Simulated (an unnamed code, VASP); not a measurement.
## Two plane-wave programs on GaN

Contents of POSCAR:

```
GaN
1.0
    3.2186213459      0.0000000000      0.0000000000
   -1.6093106730      2.7874078507      0.0000000000
    0.0000000000      0.0000000000      5.2435339944
Ga N
2 2
Direct
    0.6666666667      0.3333333333      0.4991368701
    0.3333333333      0.6666666667      0.9991368701
    0.6666666667      0.3333333333      0.8758631301
    0.3333333333      0.6666666667      0.3758631300
```

INCAR.step1

```
  PREC = Accurate
  ENCUT = 520
  EDIFF = 1E-5
  ISMEAR = -1
  SIGMA = 0.01
  LREAL = False
  LASPH = True
  NELM = 80
  ALGO = Normal
  ISIF = 2
  LWAVE = True
  GGA = PE
  NBANDS = 26
  KPAR = 2
```

The input INCAR.step2:

```
  PREC = Accurate
  ENCUT = 520
  EDIFF = 1E-6
  ISMEAR = -1
  SIGMA = 0.01
  LREAL = False
  LASPH = True
  NELM = 80
  ALGO = Normal
  ISIF = 2
  LWAVE = False
  LCHARG = True
  GGA = PE
  LHFCALC = True
  HFSCREEN = 0.2079
  PRECFOCK = Normal
  LVHAR = True
  ISTART = 1
  NBANDS = 26
  KPAR = 2
```

File KPOINTS:

```
Automatic mesh
0
Gamma
  6 6 4
```

Input for the unnamed code:

```yaml
crystal:
  lattice:
    - [3.2186213459, 0.0, 0.0]
    - [-1.609310673, 2.7874078507, 0.0]
    - [0.0, 0.0, 5.2435339944]
  atoms:
    - { symbol: Ga, position: [0.6666666667, 0.3333333333, 0.4991368701] }
    - { symbol: Ga, position: [0.3333333333, 0.6666666667, 0.9991368701] }
    - { symbol: "N", position: [0.6666666667, 0.3333333333, 0.8758631301] }
    - { symbol: "N", position: [0.3333333333, 0.6666666667, 0.37586313] }
basis:
  ecutwfc: 420.0
  ecutrho_ratio: 4
  xc_grid: 2
  precision: f64
hamiltonian:
  xc: hse06
  pseudopotentials: { kind: paw, paw: { folder: soft_1 } }
scf:
  max_iter: 100
  occupations: { method: fermi_dirac, width: 0.01 }
kpoints:
  mp_grid: { grid: [6, 6, 4] }
  band_path: { path: [VBM, CBM], npoints: 1 }
checkpoint:
  write: "../edges.hse06.run"
  compress: false
  write_wavefunctions: true
  write_every: 100000
```

Alike in both runs: task single point; functional HSE06; k mesh 6 × 6 × 4; occupations fermi-dirac, width 0.01 eV; no spin polarisation.

|  | VASP | unnamed code |
| --- | --- | --- |
| version | VASP 6.6.1 | unnamed code |
| potentials or method | VASP PAW PBE potentials, release 64 (Ga_d, N) | plane-wave PAW DFT |
| plane-wave cutoff (eV) | 520 | 420 |
| valence electrons in the cell | 36 | 36 |

|  | VASP | unnamed code | unnamed code less VASP |
| --- | --- | --- | --- |
| gap on the k mesh at the Fermi level (eV) | 2.95 | 2.94 | -0.011 |

Run times:

- unnamed code: 56 s of wall time on 1 NVIDIA H100 GPU, with 4 threads of an AMD EPYC 7R13 (Zen 3).

Each run was timed once on a shared host, so it is rough. A time includes anything else that the run computed. The unnamed code was a development build.
